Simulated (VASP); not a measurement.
# Mo (R-3m) in VASP: a series of runs

Runs on Mo. Level: PBEsol. Tasks: single point, relaxation of cell and atoms.

Everything below comes from runs of VASP 6.6.1. Logs are shortened: lines on timing, memory, paths and dates and some standing lists are left out, and cuts for length are marked.

### 1 The cell of the first run

It takes space group R-3m (No. 166, trigonal). Conventional cell: a = 2.975 Å, b = 2.975 Å, c = 6.156 Å, α = 90.00°, β = 90.00°, γ = 120.00°. Mo (site symmetry -3m) has 12 Mo at 2.68 to 2.97 Å within 3.5 Å.

### 2 Single point, PBEsol

The input, INCAR:

```
ALGO = Fast
EDIFF = 1E-7
ENCUT = 520
GGA = PS
ISIF = 2
ISMEAR = 0
LASPH = True
LCHARG = True
LELF = True
LREAL = False
LVHAR = True
LWAVE = False
NBANDS = 13
NELM = 80
PREC = Accurate
SIGMA = 0.1
```

The input, KPOINTS:

```
k-points
0
Gamma
  18 18 18
```

The input, POSCAR:

```
Mo
1.0
    1.4873139734      0.8587011229      2.0519006975
   -1.4873139734      0.8587011229      2.0519006975
    0.0000000000     -1.7174022458      2.0519006975
Mo
1
Direct
    0.5000000000      0.5000000000      0.5000000000
```

Potentials or basis: VASP PAW PBE potentials, release 64 (Mo_sv).

Run with:

```
$ cat potpaw_PBE.64/Mo_sv/POTCAR > POTCAR
$ mpirun -np 1 vasp_std > vasp.out
```

OUTCAR:

```text
EDIFF = 1E-7
   ENCUT = 520
   GGA = PS
   ISIF = 2
   ISMEAR = 0
   LASPH = True
   LREAL = False
   NELM = 80
   PREC = Accurate

 ion  position               nearest neighbor table
   1  0.500  0.500  0.500-

  LATTYP: Found a trigonal (rhomboedric) cell.
 ALAT       =     2.6757740836
 COS(alpha) =     0.3820740613

  Lattice vectors:

 A1 = (   1.4873139734,   0.8587011229,   2.0519006975)
 A2 = (  -1.4873139734,   0.8587011229,   2.0519006975)
 A3 = (   0.0000000000,  -1.7174022458,   2.0519006975)

Analysis of symmetry for initial positions (statically):
=====================================================================
 Subroutine PRICEL returns:
 Original cell was already a primitive cell.

 Routine SETGRP: Setting up the symmetry group for a
 trigonal (rhombohedral) supercell.

 Subroutine GETGRP returns: Found 12 space group operations
 (whereof 12 operations were pure point group operations)
 out of a pool of 12 trial point group operations.

The static configuration has the point symmetry D_3d.

Analysis of symmetry for dynamics (positions and initial velocities):
=====================================================================
 Subroutine PRICEL returns:
 Original cell was already a primitive cell.

 Routine SETGRP: Setting up the symmetry group for a
 trigonal (rhombohedral) supercell.

 Subroutine GETGRP returns: Found 12 space group operations
 (whereof 12 operations were pure point group operations)
 out of a pool of 12 trial point group operations.

The dynamic configuration has the point symmetry D_3d.

 Subroutine INISYM returns: Found 12 space group operations
 (whereof 12 operations are pure point group operations),
 and found     1 'primitive' translations

----------------------------------------------------------------------------------------

                                     Primitive cell

  volume of cell :      15.7236

  direct lattice vectors                    reciprocal lattice vectors
     1.487313973  0.858701123  2.051900697     0.336176496  0.194091590  0.162451006
    -1.487313973  0.858701123  2.051900697    -0.336176496  0.194091590  0.162451006
     0.000000000 -1.717402246  2.051900697     0.000000000 -0.388183181  0.162451006

  length of vectors
     2.675774084  2.675774084  2.675774084     0.420804600  0.420804600  0.420804600

  position of ions in fractional coordinates (direct lattice)
     0.500000000  0.500000000  0.500000000

  ion indices of the primitive-cell ions
   primitive index   ion index
                 1           1

[... 83 lines left out ...]
   NUPDOWN=      -1.0000    fix difference up-down
   EMIN   =  10.00;   EMAX   =-10.00  energy-range for DOS
   EFERMI =   0.00;   METHOD = LEGACY
   ISMEAR =     0;   SIGMA  =   0.10  broadening in eV -4-tet -1-fermi 0-gaus
   EFERMI_NEDOS =   21; number of points for ismear=-14 and -15
   IALGO  =     68    algorithm
   IMIX   =      4    mixing-type and parameters
     AMIX     =   0.40;   BMIX     =  1.00
     AMIX_MAG =   1.60;   BMIX_MAG =  1.00
  volume/ion in A,a.u.               =      15.72       106.11
  Fermi-wavevector in a.u.,A,eV,Ry     =   1.574950  2.976224 33.748806  2.480467
  Thomas-Fermi vector in A             =   2.676007
   LORBIT       =      0    0 simple, 1 ext, 2 COOP (PROOUT), +10 PAW based schemes
   GGA     = PS    functional components
   LHFCALC =     F    Hartree Fock is set to
   AEXX    =    0.0000 exact exchange contribution
   IVDW    =     0    specifies the selected vdW correction
   LEPSILON=     F    determine dielectric tensor
   LRPA    =     F    only Hartree local field effects (RPA)
 non-spin polarized calculation
 RMM-DIIS sequential band-by-band and
 Gauss-broadening in eV      SIGMA  =   0.10
  energy-cutoff  :      520.00
  volume of cell :       15.72
 maximum number of plane-waves:       440
   NGX =  9   NGY =  9   NGZ =  9

 number of electron      14.0000003 magnetization

 Free energy of the ion-electron system (eV)
  ---------------------------------------------------
  ext. energy  EPLUGINS =         0.00000000
  ---------------------------------------------------
  free energy    TOTEN  =       -11.39996217 eV

  energy without entropy =      -11.39573797  energy(sigma->0) =      -11.39785007

 E-fermi :  12.2046     XC(G=0): -13.4643

 val. band max:       12.2045840696   @ k =  -0.4444   0.3889   0.2778
 cond. band min:      12.2072218438   @ k =   0.2778   0.2778   0.0000
 fundamental gap:      0.0026377742
 Fermi energy:        12.2046462641

 k-point     1 :       0.0000    0.0000    0.0000
  band No.  band energies     occupation
      1     -48.7608      2.00000
      2     -22.1262      2.00000
      3     -22.1262      2.00000
      4     -21.8143      2.00000
      5       5.1497      2.00000
      6       9.9795      2.00000
      7       9.9795      2.00000
      8      13.1048      0.00000
      9      14.3228      0.00000
     10      14.3228      0.00000
     11      25.0858      0.00000
     12      29.2742      0.00000
     13      29.2742      0.00000
[... 354 lines left out ...]
  band No.  band energies     occupation
      1     -48.6558      2.00000
      2     -22.7240      2.00000
      3     -22.1783      2.00000
      4     -21.9535      2.00000
      5       6.9106      2.00000
      6      10.0367      2.00000
      7      10.3087      2.00000
      8      13.1723      0.00000
      9      13.9608      0.00000
     10      14.6618      0.00000
     11      26.0236      0.00000
     12      27.6536      0.00000
     13      32.8267      0.00000

 [... further k-points ...]

------------------------ aborting loop because EDIFF is reached ----------------------------------------

  FORCE on cell =-STRESS in cart. coord.  units (eV):
  Direction    XX          YY          ZZ          XY          YZ          ZX
  --------------------------------------------------------------------------------------
  -------------------------------------------------------------------------------------
  Total        0.0458870      0.0458870      0.0588807      0.0000000      0.0000000      0.0000000
  in kB        4.6757112      4.6757112      5.9997198      0.0000000      0.0000000      0.0000000
  external PRESSURE =       5.1170474 kB  Pullay stress =       0.0000000 kB

 VOLUME and BASIS-vectors are now :
 -----------------------------------------------------------------------------
  energy-cutoff  :      520.00
  volume of cell :       15.72
      direct lattice vectors                 reciprocal lattice vectors
     1.487313973  0.858701123  2.051900697     0.336176496  0.194091590  0.162451006
    -1.487313973  0.858701123  2.051900697    -0.336176496  0.194091590  0.162451006
     0.000000000 -1.717402246  2.051900697     0.000000000 -0.388183181  0.162451006

 POSITION                                       TOTAL-FORCE (eV/Angst)
 -----------------------------------------------------------------------------------
      0.00000      0.00000      3.07785         0.000000      0.000000      0.000000
 -----------------------------------------------------------------------------------
    total drift:                               -0.000000     -0.000000      0.000000

  FREE ENERGIE OF THE ION-ELECTRON SYSTEM (eV)
  ---------------------------------------------------
  free  energy   TOTEN  =       -11.3999621719 eV

  energy  without entropy=      -11.3957379653  energy(sigma->0) =      -11.39785007
```

Run time: 2.4 min. Hardware: 1 thread of Oxide Virtual Turin-like, shared host; peak memory 0.18 GiB.

Results:

- Free energy: -11.4000 eV
- Pressure: 0.5 GPa
- Band gap on the k mesh: zero (bands 7 and 8 overlap by 4.07 eV)

Levels at points of the mesh, in eV from the Fermi level:
```csv
k point,band 5,band 6,band 7,band 8,band 9,band 10
"(0.00, 0.00, 0.00)",-7.05,-2.23,-2.23,0.90,2.12,2.12
"(0.50, 0.00, 0.00)",-4.89,-2.40,0.57,0.84,2.71,3.95
"(0.50, 0.50, 0.00)",-5.42,-4.62,3.24,3.99,4.04,5.20
"(0.50, 0.50, 0.50)",-5.17,-1.93,-1.93,3.31,4.68,4.68
```

Caveat: the PAW data sets were made with another functional, which shifts forces and pressure a little.

[end of part 1 of 2]
